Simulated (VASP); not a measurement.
# Ca2YRhC6N6 (Fm-3m) in VASP: notebook

Ca2YRhC6N6 is run at these levels: PBE; tasks: single point.

Everything below comes from runs of VASP 6.6.1. Logs are shortened: lines on timing, memory, paths and dates and some standing lists are left out, and cuts for length are marked.

## 1. The cell of the first run

The structure is cubic, space group Fm-3m (No. 225). Conventional cell: a = 11.316 Å, b = 11.316 Å, c = 11.316 Å, α = 90.00°, β = 90.00°, γ = 90.00°. Ca (site symmetry -43m) has 12 C at 4.01 Å and 12 N at 4.09 Å and 4 Y at 4.90 Å and 4 Rh at 4.90 Å within 5.3 Å. Y (site symmetry m-3m) has 6 C at 2.51 Å within 3.3 Å. Within 2.6 Å of Rh (site symmetry m-3m) lie 6 N at 1.97 Å. C (site symmetry 4mm) has 1 N at 1.18 Å within 1.6 Å. Within 1.6 Å of N (site symmetry 4mm) lie 1 C at 1.18 Å.

## 2. Single point, PBE

INCAR reads:

```
SYSTEM = Ca2YRhC6N6
PREC = Accurate ; ENCUT = 520
EDIFF = 1E-6 ; ISMEAR = 0
SIGMA = 0.1 ; LREAL = Auto
LASPH = .True. ; NELM = 80
ALGO = Normal ; ISIF = 2
LWAVE = .False. ; LCHARG = .False.
GGA = PE ; NBANDS = 64
```

KPOINTS reads:

```
regular mesh
0
Gamma
  6 6 6
  0 0 0
```

POSCAR reads:

```
Ca2YRhC6N6
1.0
    0.0000000000      5.6581602051      5.6581602051
    5.6581602051      0.0000000000      5.6581602051
    5.6581602051      5.6581602051      0.0000000000
Ca Y Rh C N
2 1 1 6 6
Direct
    0.2500000000      0.2500000000      0.2500000000
    0.7500000000      0.7500000000      0.7500000000
    0.0000000000      0.0000000000      0.0000000000
    0.5000000000      0.5000000000      0.5000000000
    0.7782671577      0.2217328423      0.2217328423
    0.2217328423      0.7782671577      0.2217328423
    0.2217328423      0.2217328423      0.7782671577
    0.2217328423      0.7782671577      0.7782671577
    0.7782671577      0.2217328423      0.7782671577
    0.7782671577      0.7782671577      0.2217328423
    0.6743443452      0.3256556548      0.3256556548
    0.3256556548      0.6743443452      0.3256556548
    0.3256556548      0.3256556548      0.6743443452
    0.3256556548      0.6743443452      0.6743443452
    0.6743443452      0.3256556548      0.6743443452
    0.6743443452      0.6743443452      0.3256556548
```

Potentials or basis: VASP PAW PBE potentials, release 64 (Ca_sv, Y_sv, Rh_pv, C, N).

The run is started by

```sh
cat potpaw_PBE.64/Ca_sv/POTCAR potpaw_PBE.64/Y_sv/POTCAR potpaw_PBE.64/Rh_pv/POTCAR potpaw_PBE.64/C/POTCAR potpaw_PBE.64/N/POTCAR > POTCAR
mpirun -np 1 vasp_std > vasp.out
```

OUTCAR:

```text
SYSTEM = Ca2YRhC6N6
   PREC = Accurate
   ENCUT = 520
   EDIFF = 1E-6
   ISMEAR = 0
   LREAL = Auto
   LASPH = .True.
   NELM = 80
   ISIF = 2
   GGA = PE

 ion  position               nearest neighbor table
   1  0.250  0.250  0.250-
   2  0.750  0.750  0.750-
   3  0.000  0.000  0.000-   5 2.51   6 2.51   7 2.51   8 2.51   9 2.51  10 2.51
   4  0.500  0.500  0.500-  11 1.97  12 1.97  13 1.97  14 1.97  15 1.97  16 1.97
   5  0.778  0.222  0.222-  11 1.18   3 2.51
   6  0.222  0.778  0.222-  12 1.18   3 2.51
   7  0.222  0.222  0.778-  13 1.18   3 2.51
   8  0.222  0.778  0.778-  14 1.18   3 2.51
   9  0.778  0.222  0.778-  15 1.18   3 2.51
  10  0.778  0.778  0.222-  16 1.18   3 2.51
  11  0.674  0.326  0.326-   5 1.18   4 1.97
  12  0.326  0.674  0.326-   6 1.18   4 1.97
  13  0.326  0.326  0.674-   7 1.18   4 1.97
  14  0.326  0.674  0.674-   8 1.18   4 1.97
  15  0.674  0.326  0.674-   9 1.18   4 1.97
  16  0.674  0.674  0.326-  10 1.18   4 1.97

  LATTYP: Found a face centered cubic cell.
 ALAT       =    11.3163204102

  Lattice vectors:

 A1 = (   0.0000000000,   5.6581602051,   5.6581602051)
 A2 = (   5.6581602051,   0.0000000000,   5.6581602051)
 A3 = (   5.6581602051,   5.6581602051,   0.0000000000)

Analysis of symmetry for initial positions (statically):
=====================================================================
 Subroutine PRICEL returns:
 Original cell was already a primitive cell.

 Routine SETGRP: Setting up the symmetry group for a
 face centered cubic supercell.

 Subroutine GETGRP returns: Found 48 space group operations
 (whereof 48 operations were pure point group operations)
 out of a pool of 48 trial point group operations.

The static configuration has the point symmetry O_h .

Analysis of symmetry for dynamics (positions and initial velocities):
=====================================================================
 Subroutine PRICEL returns:
 Original cell was already a primitive cell.

 Routine SETGRP: Setting up the symmetry group for a
 face centered cubic supercell.

 Subroutine GETGRP returns: Found 48 space group operations
 (whereof 48 operations were pure point group operations)
 out of a pool of 48 trial point group operations.

The dynamic configuration has the point symmetry O_h .

 Subroutine INISYM returns: Found 48 space group operations
 (whereof 48 operations are pure point group operations),
 and found     1 'primitive' translations

----------------------------------------------------------------------------------------

                                     Primitive cell

  volume of cell :     362.2895

  direct lattice vectors                    reciprocal lattice vectors
     0.000000000  5.658160205  5.658160205    -0.088367947  0.088367947  0.088367947
     5.658160205  0.000000000  5.658160205     0.088367947 -0.088367947  0.088367947
     5.658160205  5.658160205  0.000000000     0.088367947  0.088367947 -0.088367947

  length of vectors
     8.001846900  8.001846900  8.001846900     0.153057774  0.153057774  0.153057774

  position of ions in fractional coordinates (direct lattice)
     0.250000000  0.250000000  0.250000000
     0.750000000  0.750000000  0.750000000
     0.000000000  0.000000000  0.000000000
     0.500000000  0.500000000  0.500000000
     0.778267158  0.221732842  0.221732842
     0.221732842  0.778267158  0.221732842
[... 8 lines left out ...]
     0.674344345  0.325655655  0.674344345
     0.674344345  0.674344345  0.325655655

  ion indices of the primitive-cell ions
   primitive index   ion index
                 1           1
                 2           2
                 3           3
                 4           4
                 5           5
                 6           6
[... 8 lines left out ...]
                15          15
                16          16

----------------------------------------------------------------------------------------

 KPOINTS: regular mesh

Automatic generation of k-mesh.
 Grid dimensions read from file:
 generate k-points for:    6    6    6

 Generating k-lattice:

  Cartesian coordinates                     Fractional coordinates (reciprocal lattice)
    -0.014727991  0.014727991  0.014727991     0.166666667  0.000000000  0.000000000
     0.014727991 -0.014727991  0.014727991     0.000000000  0.166666667  0.000000000
     0.014727991  0.014727991 -0.014727991     0.000000000  0.000000000  0.166666667

  Length of vectors
     0.025509629  0.025509629  0.025509629

  Shift w.r.t. Gamma in fractional coordinates (k-lattice)
     0.000000000  0.000000000  0.000000000

 Subroutine IBZKPT returns following result:
 ===========================================

 Found     16 irreducible k-points:

 Following reciprocal coordinates:
            Coordinates               Weight
  0.000000  0.000000  0.000000      1.000000
  0.166667  0.000000  0.000000      8.000000
  0.333333  0.000000  0.000000      8.000000
  0.500000  0.000000  0.000000      4.000000
  0.166667  0.166667  0.000000      6.000000
  0.333333  0.166667  0.000000     24.000000
[... 8 lines left out ...]
 -0.333333  0.333333  0.166667     24.000000
 -0.333333  0.500000  0.166667     12.000000
   k-points           NKPTS =     16   k-points in BZ     NKDIM =     16   number of bands    NBANDS=     64
   number of dos      NEDOS =    301   number of ions     NIONS =     16
   total plane-waves  NPLWV = 216000
   dimension x,y,z NGX =    60 NGY =   60 NGZ =   60
   dimension x,y,z NGXF=   120 NGYF=  120 NGZF=  120
   ions per type =               2   1   1   6   6
   NGX,Y,Z   is equivalent  to a cutoff of  12.47, 12.47, 12.47 a.u.
   NGXF,Y,Z  is equivalent  to a cutoff of  24.93, 24.93, 24.93 a.u.
 SYSTEM =  Ca2YRhC6N6
   PREC   = accura    normal or accurate (medium, high low for compatibility)
   ISTART =      0    job   : 0-new  1-cont  2-samecut
   ICHARG =      2    charge: 1-file 2-atom 10-const
   ISPIN  =      1    spin polarized calculation?
   LNONCOLLINEAR =      F non collinear calculations
   LSORBIT =      F    spin-orbit coupling
   LASPH  =      T    aspherical Exc in radial PAW
   ENCUT  =  520.0 eV  38.22 Ry    6.18 a.u.  14.88 14.88 14.88*2*pi/ulx,y,z
   NELM   =     80;   NELMIN=  2; NELMDL= -5     # of ELM steps
   EDIFF  = 0.1E-05   stopping-criterion for ELM
   LREAL  =      T    real-space projection
   EDIFFG = 0.1E-04   stopping-criterion for IOM
   NSW    =      0    number of steps for IOM
   IBRION =     -1    ionic relax: 0-MD 1-quasi-New 2-CG
   NFREE  =      0    steps in history (QN), initial steepest desc. (CG)
   ISIF   =      2    stress and relaxation
   ISYM   =      2    0-nonsym 1-usesym 2-fastsym
   POTIM  = 0.5000    time-step for ionic-motion
   TEBEG  =    0.0;   TEEND  =   0.0 temperature during run
   PSTRESS=    0.0 pullay stress
   NELECT =     100.0000    total number of electrons
   NUPDOWN=      -1.0000    fix difference up-down
   EMIN   =  10.00;   EMAX   =-10.00  energy-range for DOS
   EFERMI =   0.00;   METHOD = LEGACY
   ISMEAR =     0;   SIGMA  =   0.10  broadening in eV -4-tet -1-fermi 0-gaus
   EFERMI_NEDOS =   21; number of points for ismear=-14 and -15
   IALGO  =     38    algorithm
   IMIX   =      4    mixing-type and parameters
     AMIX     =   0.40;   BMIX     =  1.00
     AMIX_MAG =   1.60;   BMIX_MAG =  1.00
  volume/ion in A,a.u.               =      22.64       152.80
  Fermi-wavevector in a.u.,A,eV,Ry     =   1.065916  2.014289 15.458622  1.136177
  Thomas-Fermi vector in A             =   2.201483
   LORBIT       =      0    0 simple, 1 ext, 2 COOP (PROOUT), +10 PAW based schemes
   GGA     = PE    functional components
   LHFCALC =     F    Hartree Fock is set to
   AEXX    =    0.0000 exact exchange contribution
   IVDW    =     0    specifies the selected vdW correction
   LEPSILON=     F    determine dielectric tensor
   LRPA    =     F    only Hartree local field effects (RPA)
 non-spin polarized calculation
 Gauss-broadening in eV      SIGMA  =   0.10
  energy-cutoff  :      520.00
  volume of cell :      362.29
 maximum number of plane-waves:      9767
   NGX = 29   NGY = 29   NGZ = 29

 number of electron     100.0000014 magnetization

 Free energy of the ion-electron system (eV)
  ---------------------------------------------------
  ext. energy  EPLUGINS =         0.00000000
  ---------------------------------------------------
  free energy    TOTEN  =      -117.18516369 eV

  energy without entropy =     -117.15494835  energy(sigma->0) =     -117.17005602

 E-fermi :   2.1283     XC(G=0):  -7.6392

 val. band max:        2.0549726587   @ k =   0.5000   0.0000   0.0000
 cond. band min:       2.1345783562   @ k =   0.5000   0.0000   0.0000
 fundamental gap:      0.0796056974
 Fermi energy:         2.1282586474

 k-point     1 :       0.0000    0.0000    0.0000
  band No.  band energies     occupation
      1     -47.6751      2.00000
      2     -47.6751      2.00000
      3     -47.6751      2.00000
      4     -42.1737      2.00000
      5     -42.1737      2.00000
      6     -41.0130      2.00000
[... 54 lines left out ...]
     61       3.3653      0.00000
     62       3.3669      0.00000

 k-point     2 :       0.1667    0.0000    0.0000
  band No.  band energies     occupation
      1     -47.6751      2.00000
      2     -47.6751      2.00000
      3     -47.6751      2.00000
      4     -42.1737      2.00000
      5     -42.1737      2.00000
      6     -41.0130      2.00000
[... 54 lines left out ...]
     61       3.3232      0.00000
     62       3.3233      0.00000

 k-point     3 :       0.3333    0.0000    0.0000
  band No.  band energies     occupation
      1     -47.6751      2.00000
      2     -47.6751      2.00000
      3     -47.6751      2.00000
      4     -42.1737      2.00000
      5     -42.1737      2.00000
      6     -41.0130      2.00000
[... 834 lines left out ...]
     61       3.2407      0.00000
     62       3.2532      0.00000

 k-point    16 :      -0.3333    0.5000    0.1667
  band No.  band energies     occupation
      1     -47.6751      2.00000
      2     -47.6751      2.00000
      3     -47.6751      2.00000
      4     -42.1737      2.00000
      5     -42.1737      2.00000
      6     -41.0130      2.00000
[... 54 lines left out ...]
     61       3.2860      0.00000
     62       3.2977      0.00000
 [bands above 62 left out]

------------------------ aborting loop because EDIFF is reached ----------------------------------------

  FORCE on cell =-STRESS in cart. coord.  units (eV):
  Direction    XX          YY          ZZ          XY          YZ          ZX
  --------------------------------------------------------------------------------------
  -------------------------------------------------------------------------------------
  Total        0.4721602      0.4721602      0.4721602      0.0000000     -0.0000000     -0.0000000
  in kB        2.0880661      2.0880661      2.0880661      0.0000000     -0.0000000     -0.0000000
  external PRESSURE =       2.0880661 kB  Pullay stress =       0.0000000 kB

 VOLUME and BASIS-vectors are now :
 -----------------------------------------------------------------------------
  energy-cutoff  :      520.00
  volume of cell :      362.29
      direct lattice vectors                 reciprocal lattice vectors
     0.000000000  5.658160205  5.658160205    -0.088367947  0.088367947  0.088367947
     5.658160205  0.000000000  5.658160205     0.088367947 -0.088367947  0.088367947
     5.658160205  5.658160205  0.000000000     0.088367947  0.088367947 -0.088367947

 POSITION                                       TOTAL-FORCE (eV/Angst)
 -----------------------------------------------------------------------------------
      2.82908      2.82908      2.82908         0.000000     -0.000000      0.000000
      8.48724      8.48724      8.48724         0.000000      0.000000      0.000000
      0.00000      0.00000      0.00000         0.000000      0.000000      0.000000
      5.65816      5.65816      5.65816         0.000000      0.000000      0.000000
      2.50920      5.65816      5.65816        -0.354543      0.000000      0.000000
      5.65816      2.50920      5.65816         0.000000     -0.354543      0.000000
[... 8 lines left out ...]
      5.65816      7.63110      5.65816         0.000000     -0.377505      0.000000
      5.65816      5.65816      7.63110         0.000000      0.000000     -0.377505
 -----------------------------------------------------------------------------------
    total drift:                               -0.000000      0.000000      0.000000

  FREE ENERGIE OF THE ION-ELECTRON SYSTEM (eV)
  ---------------------------------------------------
  free  energy   TOTEN  =      -117.1851636945 eV

  energy  without entropy=     -117.1549483504  energy(sigma->0) =     -117.17005602
```

It took 15 min on 1 thread of Intel Xeon Platinum 8488C (Sapphire Rapids), shared host; peak memory 0.66 GiB.

What came out:

```yaml
Free_energy: -117.1852 eV
Pressure: 0.2 GPa
Largest_force: 0.378 eV/Å
Band_gap_on_the_k_mesh: zero (bands 50 and 51 overlap by 0.23 eV)
```

Forces on the atoms (eV/Å):
```
Ca   0.000  0.000  0.000
Ca   0.000  0.000  0.000
Y    0.000  0.000  0.000
Rh   0.000  0.000  0.000
C   -0.355  0.000  0.000
C    0.000 -0.355  0.000
C    0.000  0.000 -0.355
C    0.355  0.000  0.000
C    0.000  0.355  0.000
C    0.000  0.000  0.355
N    0.378  0.000  0.000
N    0.000  0.378  0.000
N    0.000  0.000  0.378
N   -0.378  0.000  0.000
N    0.000 -0.378  0.000
N    0.000  0.000 -0.378
```

## 3. Single point, PBE, collinear spin, ferromagnetic start

This run uses another cell than the first one, of 18.44 Å³/atom.

INCAR reads:

```
SYSTEM = Ca2YRhC6N6
  PREC = Accurate
  ENCUT = 520
  EDIFF = 1E-7
  ISMEAR = 0
  SIGMA = 0.1
  LREAL = Auto
  LASPH = .TRUE.
  NELM = 150
  ALGO = Normal
  ISIF = 2
  LWAVE = .FALSE.
  LCHARG = .TRUE.
  ISPIN = 2
  MAGMOM = 0 0 0 1 0 0 0 0 0 0 0 0 0 0 0 0
  LORBIT = 11
  LMAXMIX = 4
  GGA = PE
  LELF = .TRUE.
  LVHAR = .TRUE.
  NBANDS = 68
```

KPOINTS reads:

```
Automatic mesh
0
G
  4 4 4
  0 0 0
```

POSCAR reads:

```
Ca2YRhC6N6
1.0
    0.0000000000      5.2835000000      5.2835000000
    5.2835000000      0.0000000000      5.2835000000
    5.2835000000      5.2835000000      0.0000000000
Ca Y Rh C N
2 1 1 6 6
Direct
    0.2500000000      0.2500000000      0.2500000000
    0.7500000000      0.7500000000      0.7500000000
    0.0000000000      0.0000000000      0.0000000000
    0.5000000000      0.5000000000      0.5000000000
    0.8007002900      0.1992997100      0.1992997100
    0.1992997100      0.8007002900      0.1992997100
    0.1992997100      0.1992997100      0.8007002900
    0.1992997100      0.8007002900      0.8007002900
    0.8007002900      0.1992997100      0.8007002900
    0.8007002900      0.8007002900      0.1992997100
    0.6899782300      0.3100217700      0.3100217700
    0.3100217700      0.6899782300      0.3100217700
    0.3100217700      0.3100217700      0.6899782300
    0.3100217700      0.6899782300      0.6899782300
    0.6899782300      0.3100217700      0.6899782300
    0.6899782300      0.6899782300      0.3100217700
```

Potentials or basis: VASP PAW PBE potentials, release 64 (Ca_sv, Y_sv, Rh_pv, C, N).

The run is started by

```sh
cat potpaw_PBE.64/Ca_sv/POTCAR potpaw_PBE.64/Y_sv/POTCAR potpaw_PBE.64/Rh_pv/POTCAR potpaw_PBE.64/C/POTCAR potpaw_PBE.64/N/POTCAR > POTCAR
mpirun -np 1 vasp_std > vasp.out
```

Wall time 17 min (1 thread of Intel Xeon Platinum 8488C (Sapphire Rapids), shared host); peak memory 0.7 GiB.

Results (log left out):

```yaml
Free_energy: -112.2133 eV
Pressure: 13.2 GPa
Largest_force: 3.536 eV/Å
Net_moment: -2.92 μB per cell
Site_moments: Ca -0.13; Y -0.45; Rh -0.10; C +0.00; N -0.14 μB
Valence_electrons_inside_the_program's_atomic_spheres: Ca 7.99; Y 11.73; Rh 13.75; C 2.62; N 3.92
```

Forces in eV/Å, atoms in the order of the input:
```
Ca   0.000  0.000  0.000
Ca   0.000  0.000  0.000
Y    0.000  0.000  0.000
Rh   0.000  0.000  0.000
C    2.206  0.000  0.000
C    0.000  2.206  0.000
C    0.000  0.000  2.206
C   -2.206  0.000  0.000
C    0.000 -2.206  0.000
C    0.000  0.000 -2.206
N    3.536  0.000  0.000
N    0.000  3.536  0.000
N    0.000  0.000  3.536
N   -3.536  0.000  0.000
N    0.000 -3.536  0.000
N    0.000  0.000 -3.536
```

Levels at points of the mesh, in eV from the Fermi level:
Spin up:
```
           k point  band 46  band 47  band 48  band 49  band 50  band 51  band 52  band 53
(0.00, 0.00, 0.00)    -3.80    -3.80    -3.80    -0.58     0.19     0.19     0.25     0.25
(0.50, 0.00, 0.00)    -3.64    -3.64    -3.45    -0.09     0.03     0.03     0.32     0.36
(0.50, 0.50, 0.00)    -3.51    -3.51    -3.50     0.26     0.31     0.34     0.40     0.46
```
Spin down:
```csv
k point,band 47,band 48,band 49,band 50,band 51,band 52,band 53,band 54,band 55,band 56
"(0.00, 0.00, 0.00)",-3.96,-3.96,-0.85,-0.12,-0.12,-0.12,0.04,0.04,0.16,0.40
"(0.50, 0.00, 0.00)",-3.75,-3.56,-0.54,-0.39,-0.39,0.02,0.15,0.19,0.19,0.60
"(0.50, 0.50, 0.00)",-3.62,-3.62,-0.04,-0.02,0.01,0.01,0.16,0.20,0.44,0.63
```

Caveat: the cell stands under pressure; a moment this small can come from the mesh or the smearing; forces of over 1 eV/Å act on the atoms, so gaps and moduli don't describe the material at rest.

The gap in the log of VASP goes by the Fermi energy; the results here count the filled bands.